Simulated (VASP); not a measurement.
Input of a VASP 6.6.1 run:

INCAR

```
SYSTEM = Hf
PREC     = Accurate       ! precision mode
ENCUT    = 500            ! plane-wave cutoff, eV
EDIFF    = 1E-7           ! SCF threshold, eV
ISMEAR   = 1              ! smearing method
SIGMA    = 0.05           ! smearing width, eV
LREAL    = .FALSE.        ! projectors in reciprocal space
LASPH    = .TRUE.         ! aspherical terms in the spheres
NELM     = 120            ! most SCF steps
ALGO     = Normal         ! electronic algorithm
ISIF     = 8              ! what is computed and relaxed
LWAVE    = .FALSE.        ! write WAVECAR
LCHARG   = .FALSE.        ! write CHGCAR
GGA      = PS             ! functional
IBRION   = 2              ! ionic algorithm
NSW      = 80             ! ionic steps
EDIFFG   = -0.03          ! ionic threshold
GGA_COMPAT= .FALSE.      
NELMIN   = 4
```

Contents of KPOINTS:

```
Automatic mesh
0
G
  7 7 4
  0 0 0
```

POSCAR

```
Hf
1.0
    3.1967000000      0.0000000000      0.0000000000
   -1.5983500000      2.7684230000      0.0000000000
    0.0000000000      0.0000000000      5.0578000000
Hf
2
Direct
    0.3333333333      0.6666666667      0.2500000000
    0.6666666667      0.3333333333      0.7500000000
```

Potentials or basis: VASP PAW PBE potentials, release 64 (Hf_pv).

Run with:

```bash
$ cat potpaw_PBE.64/Hf_pv/POTCAR > POTCAR
$ mpirun -np 1 vasp_std > vasp.out
```

Task: Predict the relaxed cell.

Result: a = 3.160 Å, b = 3.160 Å, c = 5.000 Å, α = 90.00°, β = 90.00°, γ = 120.00°.

Task: Predict the space group after relaxing (to 0.1 Å).

Result: P6_3/mmc (No. 194).

Task: Estimate the band gap on the k mesh.

Result: Zero (bands 10 and 11 overlap by 1.34 eV).

Task: What does it give for the relaxed volume?

Result: 21.62 Å³/atom.

Final structure:
```
CELL_PARAMETERS angstrom
3.15998 0.00000 0.00000
-1.57999 2.73662 0.00000
0.00000 0.00000 4.99970
ATOMIC_POSITIONS crystal
Hf 0.33333 0.66667 0.25000
Hf 0.66667 0.33333 0.75000
```

Caveat: the PAW data sets were made with another functional, which shifts forces and pressure a little; spin-orbit coupling is left out, which moves the levels of the heavy elements.

Run time: the PBEsol cell relaxation behind this (2 atoms in its input) needed 36 s on one MPI rank of Intel Xeon 8481C. The host was shared, so the time is rough.
